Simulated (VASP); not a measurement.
# HfN (P6_3/mmc) in VASP: notebook

HfN is run at these levels: PBEsol; tasks: single point.

Program: VASP 6.6.1. These are calculated values, not measurements. Logs are shortened: lines on timing, memory, paths and dates and some standing lists are left out, and cuts for length are marked.

**1. The cell of the first run**

It takes space group P6_3/mmc (No. 194, hexagonal). The conventional cell has a = 3.134 Å, b = 3.134 Å, c = 5.417 Å, α = 90.00°, β = 90.00°, γ = 120.00°. Hf (site symmetry -6m2) has 6 N at 2.26 Å within 3.0 Å. Within 3.0 Å of N (site symmetry -3m) lie 6 Hf at 2.26 Å and 2 N at 2.71 Å.

**2. Single point, PBEsol**

File INCAR:

```
ALGO = Normal
EDIFF = 1E-6
ENCUT = 600
GGA = PS
GGA_COMPAT = False
ISIF = 2
ISMEAR = -1
LASPH = True
LCHARG = True
LELF = True
LREAL = False
LVHAR = True
LWAVE = False
NBANDS = 23
NELM = 120
PREC = Accurate
SIGMA = 0.1
```

File KPOINTS:

```
k-points
0
Gamma
  8 8 4
```

File POSCAR:

```
HfN
1.0
    3.1339080200      0.0000000000      0.0000000000
   -1.5669540100      2.7140439600      0.0000000000
    0.0000000000      0.0000000000      5.4167677200
Hf N
2 2
Direct
    0.6666666712      0.3333333296      0.7500000000
    0.3333333288      0.6666666704      0.2500000000
    0.0000000000      0.0000000000      0.0000000000
    0.0000000000      0.0000000000      0.5000000000
```

Potentials or basis: VASP PAW PBE potentials, release 64 (Hf_pv, N).

Command:

```bash
cat potpaw_PBE.64/Hf_pv/POTCAR potpaw_PBE.64/N/POTCAR > POTCAR
mpirun -np 1 vasp_std > vasp.out
```

OUTCAR:

```text
EDIFF = 1E-6
   ENCUT = 600
   GGA = PS
   ISIF = 2
   ISMEAR = -1
   LASPH = True
   LREAL = False
   NELM = 120
   PREC = Accurate

 ion  position               nearest neighbor table
   1  0.667  0.333  0.750-   3 2.26   4 2.26   3 2.26   4 2.26   3 2.26   4 2.26   2 3.26   2 3.26
                             2 3.26   2 3.26   2 3.26   2 3.26
   2  0.333  0.667  0.250-   3 2.26   4 2.26   3 2.26   4 2.26   3 2.26   4 2.26   1 3.26   1 3.26
                             1 3.26   1 3.26   1 3.26   1 3.26
   3  0.000  0.000  0.000-   1 2.26   2 2.26   2 2.26   1 2.26   1 2.26   2 2.26
   4  0.000  0.000  0.500-   1 2.26   2 2.26   2 2.26   1 2.26   1 2.26   2 2.26

  LATTYP: Found a hexagonal cell.
 ALAT       =     3.1339080200
 C/A-ratio  =     1.7284386413

  Lattice vectors:

 A1 = (   3.1339080200,   0.0000000000,   0.0000000000)
 A2 = (  -1.5669540100,   2.7140439600,   0.0000000000)
 A3 = (   0.0000000000,   0.0000000000,   5.4167677200)

Analysis of symmetry for initial positions (statically):
=====================================================================
 Subroutine PRICEL returns:
 Original cell was already a primitive cell.

 Routine SETGRP: Setting up the symmetry group for a
 hexagonal supercell.

 Subroutine GETGRP returns: Found 24 space group operations
 (whereof 12 operations were pure point group operations)
 out of a pool of 24 trial point group operations.

The static configuration has the point symmetry D_3d.
 The point group associated with its full space group is D_6h.

Analysis of symmetry for dynamics (positions and initial velocities):
=====================================================================
 Subroutine PRICEL returns:
 Original cell was already a primitive cell.

 Routine SETGRP: Setting up the symmetry group for a
 hexagonal supercell.

 Subroutine GETGRP returns: Found 24 space group operations
 (whereof 12 operations were pure point group operations)
 out of a pool of 24 trial point group operations.

The dynamic configuration has the point symmetry D_3d.
 The point group associated with its full space group is D_6h.

 Subroutine INISYM returns: Found 24 space group operations
 (whereof 12 operations are pure point group operations),
 and found     1 'primitive' translations

----------------------------------------------------------------------------------------

                                     Primitive cell

  volume of cell :      46.0727

  direct lattice vectors                    reciprocal lattice vectors
     3.133908020  0.000000000  0.000000000     0.319090412  0.184226935  0.000000000
    -1.566954010  2.714043960  0.000000000     0.000000000  0.368453870  0.000000000
     0.000000000  0.000000000  5.416767720     0.000000000  0.000000000  0.184611940

  length of vectors
     3.133908020  3.133908021  5.416767720     0.368453870  0.368453870  0.184611940

  position of ions in fractional coordinates (direct lattice)
     0.666666671  0.333333330  0.750000000
     0.333333329  0.666666670  0.250000000
     0.000000000  0.000000000  0.000000000
     0.000000000  0.000000000  0.500000000

  ion indices of the primitive-cell ions
   primitive index   ion index
                 1           1
                 2           2
                 3           3
                 4           4

----------------------------------------------------------------------------------------

 KPOINTS: k-points

Automatic generation of k-mesh.
 Grid dimensions read from file:
 generate k-points for:    8    8    4

 Generating k-lattice:

  Cartesian coordinates                     Fractional coordinates (reciprocal lattice)
     0.039886301  0.023028367  0.000000000     0.125000000  0.000000000  0.000000000
     0.000000000  0.046056734  0.000000000     0.000000000  0.125000000  0.000000000
     0.000000000  0.000000000  0.046152985     0.000000000  0.000000000  0.250000000

  Length of vectors
     0.046056734  0.046056734  0.046152985

  Shift w.r.t. Gamma in fractional coordinates (k-lattice)
     0.000000000  0.000000000  0.000000000

 Subroutine IBZKPT returns following result:
 ===========================================

 Found     30 irreducible k-points:

 Following reciprocal coordinates:
            Coordinates               Weight
  0.000000  0.000000  0.000000      1.000000
  0.125000  0.000000  0.000000      6.000000
  0.250000  0.000000  0.000000      6.000000
  0.375000 -0.000000  0.000000      6.000000
  0.500000  0.000000  0.000000      3.000000
  0.125000  0.125000  0.000000      6.000000
[... 16 lines left out ...]
  0.250000  0.000000  0.500000      6.000000
  0.375000 -0.000000  0.500000      6.000000
 [... further k-points ...]
   k-points           NKPTS =     30   k-points in BZ     NKDIM =     30   number of bands    NBANDS=     23
   number of dos      NEDOS =    301   number of ions     NIONS =      4
   total plane-waves  NPLWV =  37632
   dimension x,y,z NGX =    28 NGY =   28 NGZ =   48
   dimension x,y,z NGXF=    56 NGYF=   56 NGZF=   96
   ions per type =               2   2
   NGX,Y,Z   is equivalent  to a cutoff of  14.85, 14.85, 14.73 a.u.
   NGXF,Y,Z  is equivalent  to a cutoff of  29.71, 29.71, 29.46 a.u.
 SYSTEM =  unknown system
   PREC   = accura    normal or accurate (medium, high low for compatibility)
   ISTART =      0    job   : 0-new  1-cont  2-samecut
   ICHARG =      2    charge: 1-file 2-atom 10-const
   ISPIN  =      1    spin polarized calculation?
   LNONCOLLINEAR =      F non collinear calculations
   LSORBIT =      F    spin-orbit coupling
   LASPH  =      T    aspherical Exc in radial PAW
   ENCUT  =  600.0 eV  44.10 Ry    6.64 a.u.   6.26  6.26 10.82*2*pi/ulx,y,z
   NELM   =    120;   NELMIN=  2; NELMDL= -5     # of ELM steps
   EDIFF  = 0.1E-05   stopping-criterion for ELM
   LREAL  =      F    real-space projection
   EDIFFG = 0.1E-04   stopping-criterion for IOM
   NSW    =      0    number of steps for IOM
   IBRION =     -1    ionic relax: 0-MD 1-quasi-New 2-CG
   NFREE  =      0    steps in history (QN), initial steepest desc. (CG)
   ISIF   =      2    stress and relaxation
   ISYM   =      2    0-nonsym 1-usesym 2-fastsym
   POTIM  = 0.5000    time-step for ionic-motion
   TEBEG  =    0.0;   TEEND  =   0.0 temperature during run
   PSTRESS=    0.0 pullay stress
   NELECT =      30.0000    total number of electrons
   NUPDOWN=      -1.0000    fix difference up-down
   EMIN   =  10.00;   EMAX   =-10.00  energy-range for DOS
   EFERMI =   0.00;   METHOD = LEGACY
   ISMEAR =    -1;   SIGMA  =   0.10  broadening in eV -4-tet -1-fermi 0-gaus
   EFERMI_NEDOS =   21; number of points for ismear=-14 and -15
   IALGO  =     38    algorithm
   IMIX   =      4    mixing-type and parameters
     AMIX     =   0.40;   BMIX     =  1.00
     AMIX_MAG =   1.60;   BMIX_MAG =  1.00
  volume/ion in A,a.u.               =      11.52        77.73
  Fermi-wavevector in a.u.,A,eV,Ry     =   1.418951  2.681429 27.394278  2.013423
  Thomas-Fermi vector in A             =   2.540023
   LORBIT       =      0    0 simple, 1 ext, 2 COOP (PROOUT), +10 PAW based schemes
   GGA     = PS    functional components
   LHFCALC =     F    Hartree Fock is set to
   AEXX    =    0.0000 exact exchange contribution
   IVDW    =     0    specifies the selected vdW correction
   LEPSILON=     F    determine dielectric tensor
   LRPA    =     F    only Hartree local field effects (RPA)
 non-spin polarized calculation
  energy-cutoff  :      600.00
  volume of cell :       46.07
 maximum number of plane-waves:      1581
 NGX is ok and might be reduce to    28

 number of electron      29.9999998 magnetization

 Free energy of the ion-electron system (eV)
  ---------------------------------------------------
  ext. energy  EPLUGINS =         0.00000000
  ---------------------------------------------------
  free energy    TOTEN  =       -45.86352692 eV

  energy without entropy =      -45.81435127  energy(sigma->0) =      -45.83893909

 E-fermi :   7.6135     XC(G=0): -12.9038

 val. band max:        7.6103986424   @ k =   0.1250   0.0000   0.2500
 cond. band min:       7.6160218851   @ k =   0.2500   0.2500   0.5000
 fundamental gap:      0.0056232427
 Fermi energy:         7.6135238786

 k-point     1 :       0.0000    0.0000    0.0000
  band No.  band energies     occupation
      1     -23.8818      2.00000
      2     -23.0108      2.00000
      3     -22.9096      2.00000
      4     -22.9096      2.00000
      5     -22.8481      2.00000
      6     -22.8481      2.00000
[... 15 lines left out ...]
     22      13.4027      0.00000
     23      13.4027      0.00000

 k-point     2 :       0.1250    0.0000    0.0000
  band No.  band energies     occupation
      1     -23.8263      2.00000
      2     -23.0434      2.00000
      3     -23.0162      2.00000
      4     -22.9739      2.00000
      5     -22.9500      2.00000
      6     -22.8616      2.00000
[... 15 lines left out ...]
     22      12.8605      0.00000
     23      13.3505      0.00000

 k-point     3 :       0.2500    0.0000    0.0000
  band No.  band energies     occupation
      1     -23.6799      2.00000
      2     -23.3691      2.00000
      3     -23.2480      2.00000
      4     -23.0397      2.00000
      5     -23.0362      2.00000
      6     -22.9042      2.00000
[... 15 lines left out ...]
     22      12.9078      0.00000
     23      13.1355      0.00000
[... 495 lines left out ...]
 k-point    23 :       0.2500    0.0000    0.5000
  band No.  band energies     occupation
      1     -23.5073      2.00000
      2     -23.5073      2.00000
      3     -23.1661      2.00000
      4     -23.1661      2.00000
      5     -22.9707      2.00000
      6     -22.9707      2.00000
[... 15 lines left out ...]
     22      12.8823      0.00000
     23      14.1233      0.00000

 k-point    24 :       0.3750   -0.0000    0.5000
  band No.  band energies     occupation
      1     -23.6922      2.00000
      2     -23.6922      2.00000
      3     -23.1933      2.00000
      4     -23.1933      2.00000
      5     -23.0345      2.00000
      6     -23.0345      2.00000
[... 15 lines left out ...]
     22      13.2408      0.00000
     23      14.9937      0.00000

 [... further k-points ...]

------------------------ aborting loop because EDIFF is reached ----------------------------------------

  FORCE on cell =-STRESS in cart. coord.  units (eV):
  Direction    XX          YY          ZZ          XY          YZ          ZX
  --------------------------------------------------------------------------------------
  -------------------------------------------------------------------------------------
  Total       -1.2349925     -1.2349925     -1.2786541      0.0000000     -0.0000000      0.0000000
  in kB      -42.9468753    -42.9468754    -44.4652076      0.0000000     -0.0000000      0.0000000
  external PRESSURE =     -43.4529861 kB  Pullay stress =       0.0000000 kB

 VOLUME and BASIS-vectors are now :
 -----------------------------------------------------------------------------
  energy-cutoff  :      600.00
  volume of cell :       46.07
      direct lattice vectors                 reciprocal lattice vectors
     3.133908020  0.000000000  0.000000000     0.319090412  0.184226935  0.000000000
    -1.566954010  2.714043960  0.000000000     0.000000000  0.368453870  0.000000000
     0.000000000  0.000000000  5.416767720     0.000000000  0.000000000  0.184611940

 POSITION                                       TOTAL-FORCE (eV/Angst)
 -----------------------------------------------------------------------------------
      1.56695      0.90468      4.06258        -0.000000     -0.000000      0.000000
     -0.00000      1.80936      1.35419         0.000000      0.000000      0.000000
      0.00000      0.00000      0.00000         0.000000      0.000000      0.000000
      0.00000      0.00000      2.70838         0.000000      0.000000      0.000000
 -----------------------------------------------------------------------------------
    total drift:                                0.000003     -0.000002      0.000004

  FREE ENERGIE OF THE ION-ELECTRON SYSTEM (eV)
  ---------------------------------------------------
  free  energy   TOTEN  =       -45.8635269151 eV

  energy  without entropy=      -45.8143512745  energy(sigma->0) =      -45.83893909
```

It took 54 s on 1 thread of Intel Xeon (Emerald Rapids), shared host; peak memory 0.2 GiB.

Results:

```yaml
Free_energy: -45.8635 eV
Pressure: -4.3 GPa
Band_gap_on_the_k_mesh: zero (bands 15 and 16 overlap by 2.31 eV)
```

Caveat: the cell stands under tension; the PAW data sets were made with another functional, which shifts forces and pressure a little; spin-orbit coupling is left out, which moves the levels of the heavy elements.

**3. Single point, PBEsol**

File INCAR:

```
  PREC = Accurate
  ENCUT = 600
  EDIFF = 1E-6
  ISMEAR = -1
  SIGMA = 0.025
  LREAL = F
  LASPH = T
  NELM = 120
  ALGO = Normal
  ISIF = 2
  LWAVE = F
  LCHARG = F
  GGA = PS
  NBANDS = 23
  GGA_COMPAT = F
```

File KPOINTS:

```
regular mesh
0
Gamma
  8 8 4
```

POSCAR is that of step 2.

Potentials or basis: VASP PAW PBE potentials, release 64 (Hf_pv, N).

Command:

```bash
cat potpaw_PBE.64/Hf_pv/POTCAR potpaw_PBE.64/N/POTCAR > POTCAR
mpirun -np 1 vasp_std > vasp.out
```

Wall time 35 s (1 thread of Intel Xeon 8481C, shared host); peak memory 0.2 GiB.

It converged, with:

```yaml
Free_energy: -45.8334 eV
Pressure: -4.3 GPa
Band_gap_on_the_k_mesh: zero (bands 15 and 16 overlap by 2.31 eV)
```

Stress tensor (GPa, compression positive):
```
-4.11  0.00  0.00
 0.00 -4.11  0.00
 0.00  0.00 -4.55
```

Levels at points of the mesh, in eV from the Fermi level:
| k point | band 13 | band 14 | band 15 | band 16 | band 17 | band 18 |
| --- | --- | --- | --- | --- | --- | --- |
| (0.00, 0.00, 0.00) | -3.40 | -1.53 | -0.46 | 0.88 | 0.88 | 1.23 |
| (0.50, 0.00, 0.00) | -3.07 | -2.64 | -2.23 | 2.62 | 2.91 | 4.62 |
| (0.00, 0.00, 0.50) | -4.20 | -4.20 | 2.03 | 2.03 | 3.07 | 3.07 |
| (0.50, 0.00, 0.50) | -4.29 | -4.29 | -0.10 | -0.10 | 4.91 | 4.91 |

Caveat: the cell stands under tension; the PAW data sets were made with another functional, which shifts forces and pressure a little; spin-orbit coupling is left out, which moves the levels of the heavy elements.

The gap in the log of VASP goes by the Fermi energy; the results here count the filled bands.